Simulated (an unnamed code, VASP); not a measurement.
Two plane-wave programs on GaAs

Contents of INCAR:

```
SYSTEM = GaAs
  ALGO = Normal
  EDIFF = 1E-7
  EDIFFG = -0.002
  ENCUT = 450
  GGA = PS
  GGA_COMPAT = .FALSE.
  IBRION = 2
  ISIF = 2
  ISMEAR = 0
  LASPH = .TRUE.
  LCHARG = .FALSE.
  LREAL = .FALSE.
  LWAVE = .FALSE.
  NELM = 120
  NELMIN = 4
  NSW = 60
  PREC = Accurate
  SIGMA = 0.02
```

KPOINTS

```
k-points
0
G
  9 9 9
  0 0 0
```

Contents of POSCAR:

```
GaAs
1.0
   -0.0224346041      2.8124404314      2.8124404314
    2.8124404314     -0.0224346041      2.8124404314
    2.8124404314      2.8124404314     -0.0224346041
Ga As
1 1
Direct
   -0.0005761526     -0.0005761526     -0.0005761526
    0.2505761526      0.2505761526      0.2505761526
```

Input for the unnamed code:

```yaml
crystal:
  lattice:
    - [-0.0224346041, 2.8124404314, 2.8124404314]
    - [2.8124404314, -0.0224346041, 2.8124404314]
    - [2.8124404314, 2.8124404314, -0.0224346041]
  atoms:
    - { symbol: Ga, position: [-0.0005761526, -0.0005761526, -0.0005761526] }
    - { symbol: As, position: [0.2505761526, 0.2505761526, 0.2505761526] }
basis:
  ecutwfc: 420
kpoints:
  mp_grid: { grid: [9, 9, 9] }
hamiltonian:
  xc: pbesol
scf:
  occupations: { method: gaussian, width: 0.02 }
output:
  forces: true
  stress: true
  eigenvalues: true
relax:
  adjacent_minimum: "off"
  f_tol: 0.002
  max_steps: 40
```

Change from the starting cell: strained cell.

Alike in both runs: task relaxation of the atoms; functional PBEsol; k mesh 9 × 9 × 9; occupations gaussian, width 0.02 eV; no spin polarisation.

|  | VASP | unnamed code |
| --- | --- | --- |
| version | VASP 6.6.1 | unnamed code |
| potentials or method | VASP PAW PBE potentials, release 64 (Ga_d, As), cutoff 450 eV | scalar-relativistic, plane waves, PAW |
| valence electrons in the cell | 18 | 28 |

The unnamed code gave:

| Property | Result |
| --- | --- |
| gap on the k mesh at the Fermi level, each at its own relaxed structure (eV) | 0.40 |

Estimate VASP's values.

gap on the k mesh at the Fermi level, each at its own relaxed structure (eV): 0.42.

VASP's potentials were made for PBE, not for PBEsol. VASP's potentials hold 18 valence electrons a cell and the unnamed code's 28, so a difference there can come from the potentials and not from the codes. The unnamed code's warnings: stress scf threshold loose.

Noted on VASP's run: the relaxation stopped at its first step, so nothing moved.

Run times:

|  | unnamed code | VASP |
| --- | --- | --- |
| wall time | 4.5 s | not given |
| run on | 4 threads | 1 core |
| processor | AMD EPYC 7R43 (Zen 3) | Intel Xeon 8259CL |
| launch command | `dft run input.yaml --threads 4 --pin off --max-ram 10240MiB --backend cpu --events-out ev --progress --plain --runs-dir out` | `mpirun -np 1 vasp_std > vasp.out` |

Each time is that of a single run on a shared host, so it is rough. The unnamed code's time covers its whole relaxation, of 2 steps. The unnamed code was a development build.
